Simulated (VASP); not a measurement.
A run of VASP 6.6.1 is set up as follows.

INCAR

```
SYSTEM = LaSi15C15
PREC = Accurate ; ENCUT = 520
EDIFF = 1E-6 ; ISMEAR = -1
SIGMA = 0.01 ; LREAL = Auto
LASPH = .TRUE. ; NELM = 200
ALGO = Normal ; ISIF = 2
LWAVE = .FALSE. ; LCHARG = .FALSE.
ISPIN = 2 ; MAGMOM = 0 0 0 0 0 0 0 0 0 0 0 0.01 0.01 0 0 0.03 0.02 0.2 0.03 0.03 0.01 0.02 0.09 0.02 0.02 0.02 0.01 0.07 0.01 0.03 0.04
LORBIT = 11 ; NUPDOWN = 1.0
LMAXMIX = 6 ; GGA = PE
NBANDS = 90 ; NELECT = 129.0
GGA_COMPAT = .FALSE.
```

The input KPOINTS:

```
Automatic mesh
0
G
  1 1 1
  0 0 0
```

File POSCAR:

```
LaSi15C15
1.0
    6.1879230300      0.0000000600      0.0000000000
   -3.0939615600      5.3588985100      0.0000000000
    0.0000000000      0.0000000000     10.1287833600
Si La C
15 1 15
Direct
    0.3339068496      0.1816324713      0.9337777958
   -0.0267709023     -0.0453503641      0.7011219164
    0.0066880030      0.0111730050      0.1739600836
    0.3403533196      0.6835699487      0.9426617848
    0.2291761006      0.7566170508      0.4234618164
    0.0184366293      0.4852508391      0.6985437193
   -0.0008188015      0.5103800706      0.1894608594
    0.8340005833      0.1704314699      0.9400071718
    0.7372157073      0.4014261423      0.4520364231
    0.5052616562      0.0066976394      0.6872893567
    0.5077661420      0.0315064690      0.1882619000
    0.8386405693      0.6655817316      0.9467548726
    0.6058811160      0.8230786523      0.4155953238
    0.5268769546      0.5234043830      0.7000158605
    0.5085876930      0.5269301078      0.1819049667
    0.1950089646      0.2225397600      0.4377221669
    0.3239342713      0.1706580147      0.7278839657
    0.1724134255      0.3443601304      0.2126786528
    0.0035597085      0.0019196109     -0.0089963421
    0.3495420359      0.6798536998      0.7547793973
    0.1715041376      0.8423583655      0.2556375142
    0.0371893164      0.4819884148      0.5161155900
    0.0065346057      0.5034124073      0.0041026645
    0.8333600654      0.1487361532      0.7515597609
    0.6690443660      0.3684910166      0.2620236711
    0.5089188193      0.0470408180      0.4991814733
    0.5011500474      0.0214937771     -0.0007306899
    0.8452605039      0.6348507894      0.7687594574
    0.6824562742      0.8659005112      0.2359915219
    0.7201922015      0.6869842655      0.5390415419
    0.5065141176      0.5150145994     -0.0042939017
```

Potentials or basis: VASP PAW PBE potentials, release 64 (Si, La, C).

Launch:

```bash
$ cat potpaw_PBE.64/Si/POTCAR potpaw_PBE.64/La/POTCAR potpaw_PBE.64/C/POTCAR > POTCAR
$ mpirun -np 1 vasp_gam > vasp.out
```

Question: What does it give for the largest force?

Answer: 0.038 eV/Å.

Forces on the atoms (eV/Å):
```
Si  -0.006  0.001  0.017
Si  -0.012 -0.019  0.011
Si   0.005  0.021  0.015
Si   0.004 -0.001  0.004
Si   0.035  0.008  0.002
Si  -0.004 -0.006  0.007
Si  -0.001 -0.012 -0.002
Si   0.008 -0.003  0.010
Si  -0.008 -0.003  0.004
Si   0.003 -0.008  0.003
Si  -0.001  0.002  0.006
Si  -0.010  0.009  0.006
Si   0.007  0.010 -0.036
Si   0.007  0.005  0.011
Si  -0.010 -0.008  0.010
La   0.010 -0.007 -0.003
C    0.001  0.001 -0.018
C    0.003 -0.005 -0.002
C   -0.002 -0.020 -0.031
C   -0.004  0.002  0.011
C   -0.014 -0.001 -0.006
C   -0.006  0.021 -0.007
C   -0.017 -0.010  0.011
C   -0.004  0.013  0.003
C   -0.004  0.012 -0.008
C   -0.004  0.004  0.006
C    0.000 -0.005 -0.007
C    0.019 -0.012 -0.009
C    0.002 -0.008 -0.014
C   -0.008  0.003  0.019
C    0.010  0.013 -0.013
```

Caveat: the k points lie up to 1.17 Å⁻¹ apart, too coarse for converged energies, forces and pressures; the cell carries a net charge on a neutralising background, which shifts energy and pressure; the total moment is fixed, so each spin has its own Fermi level and the state may be an excited one.

Timing: the PBE single point behind this (31 atoms in its input) took 2.3 min of wall time on one MPI rank of Intel Xeon 8481C. The host was shared with other jobs, which can slow a run.
